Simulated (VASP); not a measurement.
ZrS2: single point with PBE+D3(BJ)

ZrS2, a slab with vacuum:

```
Zr S
1.0
     3.58800    0.00000    0.00000
    -1.79400    3.10730    0.00000
     0.00000    0.00000   32.00000
Zr S
1 2
Direct
  0.00000 0.00000 0.50000
  0.33333 0.66667 0.54855
  0.66667 0.33333 0.45145
```

* Program: VASP 6.6.1
* Task: single point
* Functional: PBE
* Dispersion: D3(BJ)
* Potentials or basis: VASP PAW PBE potentials, release 64 (Zr_sv, S)
* Cutoff: 400 eV
* k mesh: 9 × 9 × 1
* Occupations: gaussian, width 0.02 eV
* Spin: no spin polarisation
* Dipole correction: yes
* Further INCAR settings: ALGO = Normal; EDIFF = 1e-06; NBANDS = 19; NELMDL = -8

```yaml
Largest_force: 0.768 eV/Å
Band_gap_on_the_k_mesh: 0.71 eV (least direct gap 1.61 eV)
Dispersion_energy_per_atom: -0.250 eV
```

Forces on the atoms (eV/Å):
```
Zr   0.000  0.000  0.000
S    0.000  0.000 -0.768
S    0.000  0.000  0.768
```

Levels at points of the mesh, in eV from the valence-band top:
| k point | band 8 | band 9 | band 10 | band 11 | band 12 | band 13 | band 14 | band 15 | band 16 | band 17 |
| --- | --- | --- | --- | --- | --- | --- | --- | --- | --- | --- |
| (0.00, 0.00, 0.00) | -2.38 | -2.38 | -1.20 | 0.00 | 0.00 | 1.61 | 1.61 | 2.06 | 4.77 | 4.77 |

It took 2.1 min on 1 thread of Intel(R) Xeon(R) Processor (Emerald Rapids) (shared host), peak memory 0.36 GiB.

Caveat: semilocal functionals underestimate gaps, and a narrow one can read as zero.
